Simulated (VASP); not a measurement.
**In: single point with PBE**

In:

```
CELL_PARAMETERS angstrom
6.36239 0.00000 0.00000
-3.18119 5.50999 0.00000
0.00000 0.00000 3.19613
ATOMIC_POSITIONS crystal
In 0.47237 0.00000 0.00000
In 0.00000 0.47237 0.00000
In 0.52763 0.52763 0.00000
In 0.00000 0.00000 0.50000
```

The cell was generated, and may not be a known phase.

```json
{
  "Program": "VASP 6.6.1",
  "Task": "single point",
  "Functional": "PBE",
  "Potentials or basis": "VASP PAW PBE potentials, release 64 (In_d)",
  "Cutoff": "520 eV",
  "k mesh": "3 × 3 × 6",
  "Occupations": "gaussian, width 0.1 eV",
  "Spin": "no spin polarisation"
}
```

The pressure is 0.0 GPa and the band gap on the k mesh is zero (bands 26 and 27 overlap by 3.20 eV).

Stress tensor (GPa, compression positive):
```
 0.53  0.00  0.00
 0.00  0.53  0.00
 0.00  0.00 -1.03
```

Levels at points of the mesh, in eV from the Fermi level:
```tsv
k point	band 22	band 23	band 24	band 25	band 26	band 27	band 28	band 29	band 30	band 31
(0.00, 0.00, 0.00)	-4.18	-4.18	-4.18	-2.96	-2.84	-2.84	5.78	5.81	5.81	5.97
(0.00, 0.00, 0.50)	-4.37	-0.84	-0.84	-0.64	-0.24	-0.06	0.21	0.21	0.70	0.70
```

Run time: 20 s on 1 thread of Intel(R) Xeon(R) 6975P-C (Granite Rapids), with other jobs on the host, peak memory 0.23 GiB.

Caveat: the k points lie up to 0.38 Å⁻¹ apart, too coarse for converged energies and pressures of a metal; spin-orbit coupling is left out, which moves the levels of the heavy elements.
